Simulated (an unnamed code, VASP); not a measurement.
**One calculation of ZnF2, two programs**

```xyz
18
Lattice="-5.3435 5.3435 5.3435 5.3435 -5.3435 5.3435 5.3435 5.3435 -5.3435" Properties=species:S:1:pos:R:3 pbc="T T T"
Zn    2.6717    0.0000    5.3435
Zn    0.0000    5.3435    2.6717
Zn    0.0000    2.6717    5.3435
Zn    2.6717    5.3435    0.0000
Zn    5.3435    0.0000    2.6717
Zn    5.3435    2.6717    0.0000
F    -1.5753    5.3435    1.5753
F     1.5753    1.5753    5.3435
F     3.7681    0.0000    3.7681
F     1.5753   -1.5753    5.3435
F     0.0000    3.7681    3.7681
F     1.5753    5.3435    1.5753
F     5.3435    1.5753   -1.5753
F    -1.5753    1.5753    5.3435
F     5.3435   -1.5753    1.5753
F     1.5753    5.3435   -1.5753
F     3.7681    3.7681    0.0000
F     5.3435    1.5753    1.5753
```

Alike in both runs: task single point; functional PBE; k mesh 4 × 4 × 4; occupations gaussian, width 0.02 eV; no spin polarisation.

|  | VASP | unnamed code |
| --- | --- | --- |
| version | VASP 6.6.1 | unnamed code |
| potentials or method | VASP PAW PBE potentials, release 64 (Zn, F) | scalar-relativistic, plane waves, PAW |
| plane-wave cutoff (eV) | 520 | 420 |
| valence electrons in the cell | 156 | 156 |

```tsv
	VASP	unnamed code	unnamed code less VASP
gap on the k mesh at the Fermi level (eV)	4.37	4.43	+0.051
least direct gap on the mesh (eV)	4.37	4.43	+0.051
pressure (GPa)	0.3	0.0	-0.28
rms of the force components (eV/Å)	0.013	0.001	-0.0122
```

Atom by atom the forces differ by 0.012 eV/Å (rms over components). The unnamed code's warnings: xc potential rough in thin density.

How long it took:

- unnamed code: 246 s of wall time on 1 thread of an Arm Neoverse V2, started by `dft run input.yaml --threads 1 --pin off --max-ram 2560MiB --backend cpu --events-out ev --progress --plain --runs-dir out`.

Each time is that of a single run on a shared host, so it is rough. A time includes anything else that the run computed. The unnamed code was a development build.
